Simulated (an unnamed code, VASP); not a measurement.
## One calculation of ZnSe, two programs

Contents of INCAR:

```
ALGO = Normal ; DIPOL = 0.5 0.5 0.357
EDIFF = 1E-6 ; ENCUT = 400
GGA = PE ; GGA_COMPAT = F
IDIPOL = 3 ; ISIF = 2
ISMEAR = 0 ; IVDW = 12
LASPH = T ; LCHARG = T
LDIPOL = T ; LELF = T
LREAL = F ; LVACPOTAV = T
LVHAR = T ; LWAVE = F
NBANDS = 26 ; NELM = 120
NELMDL = -8 ; PREC = Accurate
SIGMA = 0.05
```

KPOINTS

```
k-points
0
Gamma
  9 9 1
```

POSCAR

```
ZnSe
1.0
    4.0653987105      0.0000000000      0.0000000000
   -2.0326993553      3.5207385598      0.0000000000
    0.0000000000      0.0000000000     18.0124956059
Zn Se
2 2
Direct
    0.3333333333      0.6666666667      0.2640526836
    1.3333333333     -0.3333333333      0.4642607992
    0.6666666667      0.3333333333      0.2498265703
    1.0000000000      0.0000000000      0.4500346859
```

Input for the unnamed code:

```yaml
crystal:
  lattice:
    - [4.0653987105, 0.0, 0.0]
    - [-2.0326993553, 3.5207385598, 0.0]
    - [0.0, 0.0, 18.0124956059]
  atoms:
    - { symbol: Zn, position: [0.3333333333, 0.6666666667, 0.2640526836] }
    - { symbol: Se, position: [0.6666666667, 0.3333333333, 0.2498265703] }
    - { symbol: Zn, position: [1.3333333333, -0.3333333333, 0.4642607992] }
    - { symbol: Se, position: [1.0, 0.0, 0.4500346859] }
basis:
  ecutwfc: 420
kpoints:
  mp_grid: { grid: [9, 9, 1] }
hamiltonian:
  xc: pbe
  pseudopotentials: { kind: paw, paw: { folder: soft_1 } }
  dispersion: d3bj
scf:
  occupations: { method: gaussian, width: 0.05 }
output:
  forces: true
  eigenvalues: true
efield:
  axis: 3
  dipole_correction: true
  ramp_width: 0.04
```

Alike in both runs: task single point; functional PBE; dispersion D3(BJ); k mesh 9 × 9 × 1; occupations gaussian, width 0.05 eV; no spin polarisation.

|  | VASP | unnamed code |
| --- | --- | --- |
| version | VASP 6.6.1 | unnamed code |
| potentials or method | VASP PAW PBE potentials, release 64 (Zn, Se), cutoff 400 eV | scalar-relativistic, plane waves, PAW |
| valence electrons in the cell | 36 | 56 |

The unnamed code gave:

- gap on the k mesh at the Fermi level (eV): 1.29
- least direct gap on the mesh (eV): 1.29
- rms of the force components (eV/Å): 0.008

Q: What did VASP give for the same quantities?

A: gap on the k mesh at the Fermi level (eV): 1.29; least direct gap on the mesh (eV): 1.29; rms of the force components (eV/Å): 0.012.

VASP's potentials hold 36 valence electrons a cell and the unnamed code's 56, so a difference there can come from the potentials and not from the codes.

How long it took:

- unnamed code: 13 s of wall time on 1 thread of an Arm Neoverse V2, started by `dft run input.yaml --threads 1 --pin off --max-ram 3072MiB --backend cpu --events-out ev --progress --plain --runs-dir out`.

Each time is that of a single run on a host shared with other jobs, which can slow it. A time includes anything else that the run computed. The unnamed code was a development build.
